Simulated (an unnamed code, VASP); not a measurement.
# Two plane-wave programs on WAu

```
CELL_PARAMETERS angstrom
0.00000 2.74798 2.74798
2.74798 0.00000 2.74798
2.74798 2.74798 0.00000
ATOMIC_POSITIONS crystal
W 0.00000 0.00000 0.00000
Au 0.75000 0.75000 0.75000
```

Alike in both runs: task relaxation of cell and atoms; functional PBE-based screened hybrid; k mesh 4 × 4 × 4; occupations fermi-dirac, width 0.05 eV; no spin polarisation.

|  | VASP | unnamed code |
| --- | --- | --- |
| version | VASP 6.6.1 | unnamed code |
| potentials or method | VASP PAW PBE potentials, release 64 (W_sv, Au) | unnamed-code PAW |
| plane-wave cutoff (eV) | 600 | 420 |
| valence electrons in the cell | 25 | 33 |

```tsv
	VASP	unnamed code	unnamed code less VASP
gap on the k mesh at the Fermi level, each at its own relaxed structure (eV)	none	none	-
relaxed volume (Å³/atom)	24.00	24.00	+0.002
relaxed cell length with the largest relative difference (Å)	4.079	4.079	+0.0001
```

VASP's potentials were made for PBE, not for PBE-based screened hybrid. A gap of «none» marks a metal or a gap that the smearing closes. VASP's potentials hold 25 valence electrons a cell and the unnamed code's 33, so a difference there can come from the potentials and not from the codes.

The k mesh is coarse, so the values compare programs but aren't converged. Neither program's run includes spin-orbit coupling. Noted on VASP's run: the volume moved by over 15 %. Noted on the unnamed code's run: the volume moved by over 15 %; the plane-wave basis is chosen anew once the cell has moved, so the energies of steps on either side of that aren't comparable.

Run times:

- unnamed code: 47 s of wall time on 1 NVIDIA H100 GPU, with 2 threads of an AMD EPYC 7R13 (Zen 3).

Each time is that of a single run on a shared host, so it is rough. The unnamed code's time covers its whole relaxation, of 5 steps. The unnamed code was a development build. These times show the scale of the cost.
